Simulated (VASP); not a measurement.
# Sn in VASP: a series of runs

The runs below take Sn through single point, relaxation of cell and atoms, with LDA.

Program: VASP 6.6.1. These are calculated values, not measurements. Logs are shortened: lines on timing, memory, paths and dates and some standing lists are left out, and cuts for length are marked.

## 1. The cell of the first run

The typed cell holds 4 atoms: a = 3.603 Å, b = 3.603 Å, c = 9.926 Å, α = 90.00°, β = 90.00°, γ = 119.97°.

## 2. Single point, LDA

INCAR reads:

```
ALGO     = Normal         # electronic algorithm
EDIFF    = 1E-7           # SCF threshold, eV
ENCUT    = 520            # plane-wave cutoff, eV
GGA      = CA             # functional
ISIF     = 2              # what is computed and relaxed
ISMEAR   = 0              # smearing method
LASPH    = True           # aspherical terms in the spheres
LCHARG   = False          # write CHGCAR
LREAL    = False          # projectors in reciprocal space
LWAVE    = False          # write WAVECAR
NBANDS   = 36             # bands
NELM     = 60             # most SCF steps
PREC     = Accurate       # precision mode
SIGMA    = 0.1            # smearing width, eV
```

KPOINTS reads:

```
k-points
0
Gamma
  6 6 2
```

POSCAR reads:

```
Sn
1.0
    1.8020402255     -3.1194984450      0.0000000000
    1.8020402255      3.1194984450      0.0000000000
    0.0000000000      0.0000000000      9.9260473025
Sn
4
Direct
    0.0833017589      0.9166982411      0.7500092796
    0.5833017589      0.4166982411      0.2499907204
    0.9166982411      0.0833017589      0.2499907204
    0.4166982411      0.5833017589      0.7500092796
```

Potentials or basis: VASP PAW LDA potentials, release 64 (Sn_d).

The run is started by

```
cat potpaw_LDA.64/Sn_d/POTCAR > POTCAR
mpirun -np 1 vasp_std > vasp.out
```

OUTCAR:

```text
EDIFF = 1E-7
   ENCUT = 520
   GGA = CA
   ISIF = 2
   ISMEAR = 0
   LASPH = True
   LREAL = False
   NELM = 60
   PREC = Accurate

 ion  position               nearest neighbor table
   1  0.083  0.917  0.750-   4 2.08   4 2.08   4 2.08
   2  0.583  0.417  0.250-   3 2.08   3 2.08   3 2.08
   3  0.917  0.083  0.250-   2 2.08   2 2.08   2 2.08
   4  0.417  0.583  0.750-   1 2.08   1 2.08   1 2.08

  LATTYP: Found a base centered orthorhombic cell.
 ALAT       =     3.6040804510
 B/A-ratio  =     1.7310925699
 C/A-ratio  =     2.7541136879

  Lattice vectors:

 A1 = (   1.8020402255,  -3.1194984450,   0.0000000000)
 A2 = (   1.8020402255,   3.1194984450,   0.0000000000)
 A3 = (   0.0000000000,   0.0000000000,   9.9260473025)

Analysis of symmetry for initial positions (statically):
=====================================================================
 Subroutine PRICEL returns:
 Original cell was already a primitive cell.

 Routine SETGRP: Setting up the symmetry group for a
 base centered orthorhombic supercell.

 Subroutine GETGRP returns: Found  8 space group operations
 (whereof  4 operations were pure point group operations)
 out of a pool of  8 trial point group operations.

The static configuration has the point symmetry C_2h.
 The point group associated with its full space group is D_2h.

Analysis of symmetry for dynamics (positions and initial velocities):
=====================================================================
 Subroutine PRICEL returns:
 Original cell was already a primitive cell.

 Routine SETGRP: Setting up the symmetry group for a
 base centered orthorhombic supercell.

 Subroutine GETGRP returns: Found  8 space group operations
 (whereof  4 operations were pure point group operations)
 out of a pool of  8 trial point group operations.

The dynamic configuration has the point symmetry C_2h.
 The point group associated with its full space group is D_2h.

 Subroutine INISYM returns: Found  8 space group operations
 (whereof  4 operations are pure point group operations),
 and found     1 'primitive' translations

----------------------------------------------------------------------------------------

                                     Primitive cell

  volume of cell :     111.5978

  direct lattice vectors                    reciprocal lattice vectors
     1.802040226 -3.119498445  0.000000000     0.277463285 -0.160282176  0.000000000
     1.802040226  3.119498445  0.000000000     0.277463285  0.160282176  0.000000000
     0.000000000  0.000000000  9.926047303     0.000000000  0.000000000  0.100745037

  length of vectors
     3.602585117  3.602585117  9.926047303     0.320431351  0.320431351  0.100745037

  position of ions in fractional coordinates (direct lattice)
     0.083301759  0.916698241  0.750009280
     0.583301759  0.416698241  0.249990720
     0.916698241  0.083301759  0.249990720
     0.416698241  0.583301759  0.750009280

  ion indices of the primitive-cell ions
   primitive index   ion index
                 1           1
                 2           2
                 3           3
                 4           4

----------------------------------------------------------------------------------------

 KPOINTS: k-points

Automatic generation of k-mesh.
 Grid dimensions read from file:
 generate k-points for:    6    6    2

 Generating k-lattice:

  Cartesian coordinates                     Fractional coordinates (reciprocal lattice)
     0.046243881 -0.026713696  0.000000000     0.166666667 -0.000000000  0.000000000
     0.046243881  0.026713696  0.000000000    -0.000000000  0.166666667  0.000000000
     0.000000000  0.000000000  0.050372518     0.000000000  0.000000000  0.500000000

  Length of vectors
     0.053405225  0.053405225  0.050372518

  Shift w.r.t. Gamma in fractional coordinates (k-lattice)
     0.000000000  0.000000000  0.000000000

 Subroutine IBZKPT returns following result:
 ===========================================

 Found     26 irreducible k-points:

 Following reciprocal coordinates:
            Coordinates               Weight
  0.000000  0.000000  0.000000      1.000000
  0.166667 -0.000000  0.000000      4.000000
  0.333333 -0.000000  0.000000      4.000000
  0.500000  0.000000  0.000000      2.000000
  0.166667  0.166667  0.000000      2.000000
  0.333333  0.166667  0.000000      4.000000
[... 16 lines left out ...]
  0.333333  0.333333  0.500000      2.000000
  0.500000  0.333333  0.500000      4.000000
 [... further k-points ...]
   k-points           NKPTS =     26   k-points in BZ     NKDIM =     26   number of bands    NBANDS=     36
   number of dos      NEDOS =    301   number of ions     NIONS =      4
   total plane-waves  NPLWV =  62720
   dimension x,y,z NGX =    28 NGY =   28 NGZ =   80
   dimension x,y,z NGXF=    56 NGYF=   56 NGZF=  160
   ions per type =               4
   NGX,Y,Z   is equivalent  to a cutoff of  12.92, 12.92, 13.40 a.u.
[... 39 lines left out ...]
   IVDW    =     0    specifies the selected vdW correction
   LEPSILON=     F    determine dielectric tensor
   LRPA    =     F    only Hartree local field effects (RPA)
 non-spin polarized calculation
 Gauss-broadening in eV      SIGMA  =   0.10
  energy-cutoff  :      520.00
  volume of cell :      111.60
 maximum number of plane-waves:      3049
   NGX = 13   NGY = 13   NGZ = 37

 number of electron      55.9999996 magnetization

 Free energy of the ion-electron system (eV)
  ---------------------------------------------------
  ext. energy  EPLUGINS =         0.00000000
  ---------------------------------------------------
  free energy    TOTEN  =         5.65816995 eV

  energy without entropy =        5.65975170  energy(sigma->0) =        5.65896083

 E-fermi :   7.9228     XC(G=0):  -9.5139

 val. band max:        7.6827699533   @ k =   0.5000   0.5000   0.0000
 cond. band min:       7.9229587850   @ k =   0.3333   0.3333   0.0000
 fundamental gap:      0.2401888317
 Fermi energy:         7.9228407316

 k-point     1 :       0.0000    0.0000    0.0000
  band No.  band energies     occupation
      1     -16.8894      2.00000
      2     -16.8888      2.00000
      3     -16.6099      2.00000
      4     -16.6099      2.00000
      5     -16.6049      2.00000
      6     -16.6048      2.00000
[... 28 lines left out ...]
     35      13.4789      0.00000
     36      13.5769      0.00000

 k-point     2 :       0.1667   -0.0000    0.0000
  band No.  band energies     occupation
      1     -17.1045      2.00000
      2     -17.1044      2.00000
      3     -17.0075      2.00000
      4     -17.0075      2.00000
      5     -16.7513      2.00000
      6     -16.7510      2.00000
[... 28 lines left out ...]
     35      15.0274      0.00000
     36      15.0362      0.00000

 k-point     3 :       0.3333   -0.0000    0.0000
  band No.  band energies     occupation
      1     -17.5867      2.00000
      2     -17.5867      2.00000
      3     -17.4644      2.00000
      4     -17.4644      2.00000
      5     -16.6640      2.00000
      6     -16.6638      2.00000
[... 28 lines left out ...]
     35      15.0487      0.00000
     36      15.0826      0.00000

 k-point     4 :       0.5000    0.0000    0.0000
  band No.  band energies     occupation
      1     -17.7784      2.00000
      2     -17.7784      2.00000
      3     -17.6334      2.00000
      4     -17.6334      2.00000
      5     -16.6097      2.00000
      6     -16.6097      2.00000
[... 28 lines left out ...]
     35      14.4223      0.00000
     36      14.4223      0.00000

 k-point     5 :       0.1667    0.1667    0.0000
  band No.  band energies     occupation
      1     -17.6330      2.00000
      2     -17.6329      2.00000
      3     -17.1223      2.00000
      4     -17.1223      2.00000
      5     -16.7759      2.00000
      6     -16.7755      2.00000
[... 655 lines left out ...]
 k-point    22 :      -0.1667    0.1667    0.5000
  band No.  band energies     occupation
      1     -17.1028      2.00000
      2     -17.1028      2.00000
      3     -17.0046      2.00000
      4     -17.0046      2.00000
      5     -16.7545      2.00000
      6     -16.7545      2.00000
[... 28 lines left out ...]
     35      15.0392      0.00000
     36      15.0393      0.00000

 k-point    23 :       0.3333    0.3333    0.5000
  band No.  band energies     occupation
      1     -18.1924      2.00000
      2     -18.1924      2.00000
      3     -16.9626      2.00000
      4     -16.9626      2.00000
      5     -16.9591      2.00000
      6     -16.9591      2.00000
[... 28 lines left out ...]
     35      15.0590      0.00000
     36      15.0590      0.00000

 k-point    24 :       0.5000    0.3333    0.5000
  band No.  band energies     occupation
      1     -18.0064      2.00000
      2     -18.0064      2.00000
      3     -17.2602      2.00000
      4     -17.2602      2.00000
      5     -16.7317      2.00000
      6     -16.7317      2.00000
[... 28 lines left out ...]
     35      13.5550      0.00000
     36      13.5550      0.00000

 [... further k-points ...]
[... 5 lines left out ...]
  --------------------------------------------------------------------------------------
  -------------------------------------------------------------------------------------
  Total      110.5696936    110.5334198     -0.9385441      0.0000000     -0.0000000      0.0000000
  in kB     1587.4172585   1586.8964864    -13.4744079      0.0000000     -0.0000000      0.0000000
  external PRESSURE =    1053.6131123 kB  Pullay stress =       0.0000000 kB

 VOLUME and BASIS-vectors are now :
 -----------------------------------------------------------------------------
  energy-cutoff  :      520.00
  volume of cell :      111.60
      direct lattice vectors                 reciprocal lattice vectors
     1.802040226 -3.119498445  0.000000000     0.277463285 -0.160282176  0.000000000
     1.802040226  3.119498445  0.000000000     0.277463285  0.160282176  0.000000000
     0.000000000  0.000000000  9.926047303     0.000000000  0.000000000  0.100745037

 POSITION                                       TOTAL-FORCE (eV/Angst)
 -----------------------------------------------------------------------------------
      1.80204      2.59978      7.44463         0.000000     -0.036447      0.000013
      1.80204     -0.51972      2.48142         0.000000     -0.036447     -0.000013
      1.80204     -2.59978      2.48142         0.000000      0.036447     -0.000013
      1.80204      0.51972      7.44463         0.000000      0.036447      0.000013
 -----------------------------------------------------------------------------------
    total drift:                               -0.000000      0.000000      0.000000

  FREE ENERGIE OF THE ION-ELECTRON SYSTEM (eV)
  ---------------------------------------------------
  free  energy   TOTEN  =         5.6581699496 eV

  energy  without entropy=        5.6597517028  energy(sigma->0) =        5.65896083
```

Wall time 86 s (1 thread of Intel Xeon 6975P-C (Granite Rapids), shared host); peak memory 0.23 GiB.

What came out:

```yaml
Free_energy: 5.6582 eV
Pressure: 105.4 GPa
Largest_force: 0.036 eV/Å
Band_gap_on_the_k_mesh: zero (bands 28 and 29 overlap by 1.14 eV)
```

Forces on the atoms (eV/Å):
```
Sn   0.000 -0.036  0.000
Sn   0.000 -0.036  0.000
Sn   0.000  0.036  0.000
Sn   0.000  0.036  0.000
```

Levels at points of the mesh, in eV from the Fermi level:
| k point | band 25 | band 26 | band 27 | band 28 | band 29 | band 30 | band 31 | band 32 |
| --- | --- | --- | --- | --- | --- | --- | --- | --- |
| (0.00, 0.00, 0.00) | 0.53 | 0.57 | 0.59 | 0.59 | 0.96 | 5.03 | 5.03 | 5.06 |
| (0.50, 0.00, 0.00) | -3.40 | -3.40 | -2.18 | -2.18 | 0.47 | 0.47 | 2.54 | 2.54 |
| (0.50, 0.50, 0.00) | -3.44 | -3.39 | -2.54 | -1.59 | -0.24 | 0.98 | 2.41 | 2.64 |
| (0.00, 0.00, 0.50) | 0.56 | 0.56 | 0.58 | 0.58 | 2.46 | 2.46 | 5.09 | 5.09 |
| (0.50, 0.00, 0.50) | -3.40 | -3.40 | -2.11 | -2.11 | 0.24 | 0.24 | 2.53 | 2.53 |
| (0.50, 0.50, 0.50) | -3.41 | -3.41 | -2.12 | -2.12 | 0.26 | 0.26 | 2.52 | 2.52 |

Caveat: the stress differs along the axes, from -1 to 159 GPa; spin-orbit coupling is left out, which moves the levels of the heavy elements.

## 3. Single point, LDA

This run uses another cell than the first one, of 29.15 Å³/atom.

INCAR reads:

```
ALGO = Normal
EDIFF = 1E-6
ENCUT = 520
GGA = CA
ISIF = 2
ISMEAR = 0
LASPH = T
LCHARG = F
LREAL = F
LWAVE = F
NBANDS = 36
NELM = 100
PREC = Accurate
SIGMA = 0.1
```

KPOINTS is that of step 2.

POSCAR reads:

```
Sn
1.0
    2.9813332918     -3.5325183805      0.0000000000
    2.9813332918      3.5325183805      0.0000000000
    0.0000000000      0.0000000000      5.5356158976
Sn
4
Direct
    0.0471073855      0.9528926145      0.7500000000
    0.5471073855      0.4528926145      0.2500000000
    0.9528926145      0.0471073855      0.2500000000
    0.4528926145      0.5471073855      0.7500000000
```

Potentials or basis: VASP PAW LDA potentials, release 64 (Sn_d).

The run is started by

```
cat potpaw_LDA.64/Sn_d/POTCAR > POTCAR
mpirun -np 1 vasp_std > vasp.out
```

Wall time 54 s (1 thread of Intel Xeon 6975P-C (Granite Rapids), shared host); peak memory 0.21 GiB.

It converged, with:

```
Free energy            : -18.1231 eV
Pressure               : -0.1 GPa
Largest force          : 0.017 eV/Å
Band gap on the k mesh : zero (bands 28 and 29 overlap by 2.10 eV)
```

Forces in eV/Å, atoms in the order of the input:
```
Sn   0.000 -0.017  0.000
Sn   0.000 -0.017  0.000
Sn   0.000  0.017  0.000
Sn   0.000  0.017  0.000
```

Stress tensor (GPa, compression positive):
```
 0.18  0.00  0.00
 0.00 -0.23  0.00
 0.00  0.00 -0.24
```

Levels at points of the mesh, in eV from the Fermi level:
```tsv
k point	band 26	band 27	band 28	band 29	band 30	band 31
(0.00, 0.00, 0.00)	-1.56	-0.62	-0.51	0.36	0.64	1.78
(0.50, 0.00, 0.00)	-2.87	-1.21	-1.21	0.44	0.44	3.34
(0.50, 0.50, 0.00)	-3.01	-1.90	-1.31	-1.11	-1.00	2.24
(0.00, 0.00, 0.50)	-1.80	-1.37	-1.37	1.82	1.82	2.76
(0.50, 0.00, 0.50)	-1.28	0.83	0.83	1.35	1.35	2.11
(0.50, 0.50, 0.50)	-3.33	-3.23	-3.23	2.99	2.99	4.59
```

Caveat: the k points lie up to 0.57 Å⁻¹ apart, too coarse for converged energies and pressures of a metal; spin-orbit coupling is left out, which moves the levels of the heavy elements.

## 4. Relaxation of cell and atoms, LDA

INCAR reads:

```
SYSTEM = Sn
ALGO     = Normal         ! electronic algorithm
EDIFF    = 1E-6           ! SCF threshold, eV
EDIFFG   = -0.05          ! ionic threshold
ENCUT    = 600            ! plane-wave cutoff, eV
GGA      = CA             ! functional
IBRION   = 2              ! ionic algorithm
ISIF     = 3              ! what is computed and relaxed
ISMEAR   = 0              ! smearing method
LASPH    = .TRUE.         ! aspherical terms in the spheres
LCHARG   = .FALSE.        ! write CHGCAR
LREAL    = .FALSE.        ! projectors in reciprocal space
LWAVE    = .FALSE.        ! write WAVECAR
NELM     = 100            ! most SCF steps
NSW      = 80             ! ionic steps
PREC     = Accurate       ! precision mode
SIGMA    = 0.1            ! smearing width, eV
```

KPOINTS reads:

```
k-points
0
G
  6 6 2
  0 0 0
```

POSCAR reads:

```
Sn
1.0
    1.8020402255     -3.1194984450      0.0000000000
    1.8020402255      3.1194984450      0.0000000000
    0.0000000000      0.0000000000      9.9260473025
Sn
4
Direct
    0.0833017589      0.9166982411      0.7500092796
    0.5833017589      0.4166982411      0.2499907204
    0.9166982411      0.0833017589      0.2499907204
    0.4166982411      0.5833017589      0.7500092796
```

The run is started by

```
cat potpaw_LDA.64/Sn_d/POTCAR > POTCAR
mpirun -np 1 vasp_std > vasp.out
```

Wall time 37 min (1 thread of Intel Xeon 6975P-C (Granite Rapids), shared host); peak memory 0.27 GiB.

It converged, with:

* Free energy: -18.0663 eV
* Relaxed volume: 28.96 Å³/atom
* Relaxed cell: a = 4.607 Å, b = 4.607 Å, c = 5.534 Å, α = 90.00°, β = 90.00°, γ = 99.59°
* Space group after relaxing (to 0.1 Å): Fmmm (No. 69)
* Pressure after relaxing: 0.0 GPa
* Largest force after relaxing: 0.034 eV/Å
* Band gap on the k mesh: zero (bands 28 and 29 overlap by 2.14 eV)

Forces on the atoms (eV/Å):
```
Sn   0.000 -0.034  0.000
Sn   0.000 -0.034  0.000
Sn   0.000  0.034  0.000
Sn   0.000  0.034  0.000
```

Final structure:
```cif
data_structure
_symmetry_space_group_name_H-M 'P 1'
_symmetry_Int_Tables_number 1
_cell_length_a 4.6070
_cell_length_b 4.6070
_cell_length_c 5.5344
_cell_angle_alpha 90.000
_cell_angle_beta 90.000
_cell_angle_gamma 99.594
_cell_volume 115.82
loop_
_atom_site_label
_atom_site_type_symbol
_atom_site_fract_x
_atom_site_fract_y
_atom_site_fract_z
_atom_site_occupancy
Sn1 Sn 0.04648 0.95352 0.74999 1
Sn2 Sn 0.54648 0.45352 0.25001 1
Sn3 Sn 0.95352 0.04648 0.25001 1
Sn4 Sn 0.45352 0.54648 0.74999 1
```

Levels at points of the mesh, in eV from the Fermi level:
| k point | band 25 | band 26 | band 27 | band 28 | band 29 | band 30 | band 31 | band 32 |
| --- | --- | --- | --- | --- | --- | --- | --- | --- |
| (0.00, 0.00, 0.00) | -3.12 | -1.59 | -0.58 | -0.52 | 0.33 | 0.66 | 1.79 | 2.52 |
| (0.50, 0.00, 0.00) | -2.91 | -2.91 | -1.22 | -1.22 | 0.45 | 0.45 | 3.33 | 3.33 |
| (0.50, 0.50, 0.00) | -4.50 | -3.05 | -1.93 | -1.35 | -1.16 | -1.04 | 2.24 | 3.52 |
| (0.00, 0.00, 0.50) | -1.84 | -1.83 | -1.37 | -1.37 | 1.77 | 1.77 | 2.77 | 3.47 |
| (0.50, 0.00, 0.50) | -1.27 | -1.27 | 0.85 | 0.85 | 1.34 | 1.34 | 2.10 | 2.10 |
| (0.50, 0.50, 0.50) | -3.37 | -3.37 | -3.26 | -3.26 | 2.98 | 2.98 | 4.58 | 4.58 |

Caveat: a cell axis changed by over 15 % at a fixed basis, so the end point is rough; spin-orbit coupling is left out, which moves the levels of the heavy elements; the relaxation stopped at a loose force limit of 0.05 eV/Å, so its end isn't a converged minimum.

## 5. Overview

| task | cell | cutoff (eV) | gap on the mesh (eV) | pressure (GPa) | largest force (eV/Å) |
| --- | --- | --- | --- | --- | --- |
| single point | a = 3.603, b = 3.603, c = 9.926 Å, angles 90.0, 90.0, 120.0°, 4 atoms, atomic positions A | 520 | none | 105.4 | 0.04 |
| single point | a = 4.622, b = 4.622, c = 5.536 Å, angles 90.0, 90.0, 99.7°, 4 atoms, atomic positions B | 520 | none | -0.1 | 0.02 |
| relaxation of cell and atoms | relaxed from a = 3.603, b = 3.603, c = 9.926 Å, angles 90.0, 90.0, 120.0°, 4 atoms, atomic positions A | 600 | none | 0.0 | 0.03 |

Alike in all rows: level LDA; potentials or basis VASP PAW LDA potentials, release 64 (Sn_d); no spin polarisation; k mesh 6 × 6 × 2; smearing gaussian 0.1 eV.

Caveats: some runs use coarse meshes; spin-orbit coupling is left out, which moves the levels of the heavy elements; the stress differs along the axes, from -1 to 159 GPa (at least some runs); a cell axis changed by over 15 % at a fixed basis, so the end point is rough (at least some runs); the relaxation stopped at a loose force limit of 0.05 eV/Å, so its end isn't a converged minimum (at least some runs).

Absolute energies hang on the potentials; compare differences alone.

The gap in the log of VASP goes by the Fermi energy; the results here count the filled bands.